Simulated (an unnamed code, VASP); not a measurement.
**One calculation of Li3Cd2Pb2, two programs**

```
CELL_PARAMETERS angstrom
5.24226 -3.10304 0.00000
5.24226 3.10304 0.00000
-0.34740 0.00000 4.45244
ATOMIC_POSITIONS crystal
Li 0.64736 0.35264 0.50000
Li 0.35264 0.64736 0.50000
Li 0.00000 0.00000 0.50000
Cd 0.83872 0.16128 0.00000
Cd 0.16128 0.83872 0.00000
Pb 0.00000 0.50000 0.50000
Pb 0.50000 0.00000 0.50000
```

Alike in both runs: task relaxation of cell and atoms; functional PBE; k mesh 3 × 3 × 4; occupations gaussian, width 0.2 eV; no spin polarisation.

```csv
,VASP,unnamed code
version,VASP 6.6.1,unnamed code
potentials or method,"VASP PAW PBE potentials, release 64 (Li_sv, Cd, Pb_d), cutoff 600 eV","scalar-relativistic, plane waves, PAW"
valence electrons in the cell,61,77
```

The unnamed code gave:

```
gap on the k mesh at the Fermi level, each at its own relaxed structure (eV) : none
relaxed volume (Å³/atom)                                                     : 26.20
relaxed cell length with the largest relative difference (Å)                 : 4.941
```

Estimate VASP's values.

gap on the k mesh at the Fermi level, each at its own relaxed structure (eV): none; relaxed volume (Å³/atom): 26.11; relaxed cell length with the largest relative difference (Å): 4.928.

A gap of «none» marks a metal or a gap that the smearing closes. VASP's potentials hold 61 valence electrons a cell and the unnamed code's 77, so a difference there can come from the potentials and not from the codes.

The k mesh is coarse, so the values compare programs but aren't converged. Neither program's run includes spin-orbit coupling. Noted on VASP's run: the cutoff is short for stress, so the pressure is rough; the volume moved by over 15 %.

How long it took:

|  | VASP | unnamed code |
| --- | --- | --- |
| wall time | not given | 68 s |
| run on | 1 core | 1 thread |
| processor | Intel Xeon 6975P-C (Granite Rapids) | Arm Neoverse V1 |
| launch command | `mpirun -np 1 vasp_std > vasp.out` | `dft run input.yaml --threads 1 --pin off --max-ram 2560MiB --backend cpu --events-out ev --progress --plain --runs-dir out` |

Each time is that of a single run on a shared host, so it is rough. The unnamed code's time covers its whole relaxation, of 9 steps. The unnamed code was a development build.
